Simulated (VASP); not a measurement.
Set up this calculation in VASP 6.6.1, as the native input.

```
Task                   : single point
Functional             : PBE
Potentials or basis    : VASP PAW PBE potentials, release 64 (Zr_sv)
Cutoff                 : 520 eV
k mesh                 : 13 × 13 × 13
Occupations            : fermi-dirac, width 0.05 eV
Spin                   : no spin polarisation
Dipole correction      : no
Further INCAR settings : ALGO = Normal; EDIFF = 1e-07; NBANDS = 12
```

The structure of Zr lies in POSCAR:

```
Zr
1.0
    2.9205415911      0.0000000000      0.0000000000
    0.0000000000      2.9205415911      0.0000000000
    0.0000000000      0.0000000000      2.9205415911
Zr
1
Direct
    0.0000000000      0.0000000000      0.0000000000
```

The input as run:

INCAR

```
ALGO = Normal ; EDIFF = 1E-7
ENCUT = 520 ; GGA = PE
ISIF = 2 ; ISMEAR = -1
LASPH = True ; LCHARG = False
LREAL = False ; LWAVE = False
NBANDS = 12 ; NELM = 60
PREC = Accurate ; SIGMA = 0.05
```

KPOINTS

```
k-points
0
Gamma
  13 13 13
```

Potentials or basis: VASP PAW PBE potentials, release 64 (Zr_sv).

Run with:

```console
$ cat potpaw_PBE.64/Zr_sv/POTCAR > POTCAR
$ mpirun -np 1 vasp_std > vasp.out
```

Results of the run:

| Property | Result |
| --- | --- |
| Pressure | 0.0 GPa |
| Band gap on the k mesh | zero (band 6 reaches 8.64 eV, above the bottom of band 7 at 6.29 eV) |

Wall time 16 s on 1 thread of AMD EPYC 7R13 Processor (Zen 3) (shared host), peak memory 0.12 GiB.
